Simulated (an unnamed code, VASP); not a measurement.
TiB2: VASP beside the unnamed code

INCAR

```
PREC = Accurate
ENCUT = 520
EDIFF = 1E-6
ISMEAR = 0
SIGMA = 0.15
LREAL = False
LASPH = True
NELM = 80
ALGO = Fast
ISIF = 2
LWAVE = False
LCHARG = True
GGA = PE
LELF = True
LVHAR = True
NBANDS = 37
```

KPOINTS

```
regular mesh
0
Gamma
  15 15 4
```

POSCAR

```
TiB2
1.0
   -1.5160209380     -2.6258252899      0.0000000000
    1.5160209380     -2.6258252899      0.0000000000
    0.0000000000      0.0000000000     11.1702647790
Ti B
3 6
Direct
    0.0000000000      0.0000000000      0.7935575732
    0.0000000000      0.0000000000      0.2164142992
    0.0000000000      0.0000000000      0.5049859362
    0.6666666667      0.6666666667      0.0721284807
    0.6666666667      0.6666666667      0.3607001177
    0.6666666667      0.6666666667      0.6492717547
    0.3333333333      0.3333333333      0.0721284807
    0.3333333333      0.3333333333      0.3607001177
    0.3333333333      0.3333333333      0.6492717547
```

Input for the unnamed code:

```yaml
crystal:
  lattice:
    - [-1.516020938, -2.6258252899, 0.0]
    - [1.516020938, -2.6258252899, 0.0]
    - [0.0, 0.0, 11.170264779]
  atoms:
    - { symbol: Ti, position: [0.0, 0.0, 0.7935575732] }
    - { symbol: Ti, position: [0.0, 0.0, 0.2164142992] }
    - { symbol: Ti, position: [0.0, 0.0, 0.5049859362] }
    - { symbol: B, position: [0.6666666667, 0.6666666667, 0.0721284807] }
    - { symbol: B, position: [0.6666666667, 0.6666666667, 0.3607001177] }
    - { symbol: B, position: [0.6666666667, 0.6666666667, 0.6492717547] }
    - { symbol: B, position: [0.3333333333, 0.3333333333, 0.0721284807] }
    - { symbol: B, position: [0.3333333333, 0.3333333333, 0.3607001177] }
    - { symbol: B, position: [0.3333333333, 0.3333333333, 0.6492717547] }
basis:
  ecutwfc: 520.0
kpoints:
  mp_grid: { grid: [15, 15, 4] }
hamiltonian:
  xc: pbe
scf:
  occupations: { method: gaussian, width: 0.15 }
output:
  forces: true
  stress: true
  eigenvalues: true
```

Alike in both runs: task single point; functional PBE; k mesh 15 × 15 × 4; occupations gaussian, width 0.15 eV; no spin polarisation.

|  | VASP | unnamed code |
| --- | --- | --- |
| version | VASP 6.6.1 | unnamed code |
| potentials or method | VASP PAW PBE potentials, release 64 (Ti_sv, B) | scalar-relativistic, plane waves, PAW |
| plane-wave cutoff (eV) | 520 | 520 |
| valence electrons in the cell | 54 | 54 |

```tsv
	VASP	unnamed code	unnamed code less VASP
gap on the k mesh at the Fermi level (eV)	none	none	-
pressure (GPa)	-5.6	-5.8	-0.19
traceless stress, the component that is largest in VASP (GPa)	-7.91	-7.92	-0.011
rms of the force components (eV/Å)	0.278	0.276	-0.0019
```

Atom by atom the forces differ by 0.004 eV/Å (rms over components). A gap of «none» marks a metal or a gap that the smearing closes.

How long it took:

- unnamed code: 15 s of wall time on 2 threads of an Arm Neoverse V1, started by `dft run input.yaml --threads 2 --pin off --max-ram 4096MiB --backend cpu --events-out ev --progress --plain --runs-dir out`.

Each time is that of a single run on a shared host, so it is rough. A time includes anything else that the run computed. The unnamed code was a development build.
